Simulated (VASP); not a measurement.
A run of VASP 6.6.1 is set up as follows.

INCAR

```
PREC     = Accurate       # precision mode
ENCUT    = 520            # plane-wave cutoff, eV
EDIFF    = 1E-6           # SCF threshold, eV
ISMEAR   = 0              # smearing method
SIGMA    = 0.05           # smearing width, eV
LREAL    = False          # projectors in reciprocal space
LASPH    = True           # aspherical terms in the spheres
NELM     = 200            # most SCF steps
ALGO     = Normal         # electronic algorithm
ISIF     = 2              # what is computed and relaxed
LWAVE    = False          # write WAVECAR
LCHARG   = False          # write CHGCAR
LDIPOL   = True         
IDIPOL   = 3            
DIPOL    = 0.5 0.5 0.390
GGA      = PE             # functional
NBANDS   = 25             # bands
GGA_COMPAT= False        
LMAXMIX  = 6              # l up to which the mixer works
NELMDL   = -8
```

File KPOINTS:

```
regular mesh
0
Gamma
  12 12 1
```

POSCAR

```
LaO
1.0
    3.9524619559      0.0000000000      0.0000000000
   -1.9762309780      3.4229324613      0.0000000000
    0.0000000000      0.0000000000     20.3104678967
O La
2 2
Direct
    0.3333333333      0.6666666667      0.3109820064
    0.0000000000      0.0000000000      0.4202460919
    0.6666666667      0.3333333333      0.3417276965
    0.3333333333      0.6666666667      0.4861949633
```

Potentials or basis: VASP PAW PBE potentials, release 64 (O, La).

The run is started by

```bash
$ cat potpaw_PBE.64/O/POTCAR potpaw_PBE.64/La/POTCAR > POTCAR
$ mpirun -np 1 vasp_std > vasp.out
```

Q: Estimate the band gap on the k mesh.

A: Zero (bands 17 and 18 overlap by 0.21 eV).

Q: What does it give for the largest force?

A: 0.198 eV/Å.

Forces on the atoms (eV/Å):
```
O    0.000  0.000  0.141
O    0.000  0.000 -0.198
La   0.000  0.000  0.097
La   0.000  0.000 -0.041
```

Caveat: spin-orbit coupling is left out, which moves the levels of the heavy elements.

Run time: the PBE single point behind this (4 atoms in its input) needed 5.2 min (wall time) on one MPI rank of Intel Xeon (Emerald Rapids). The host was shared, so the time is rough.
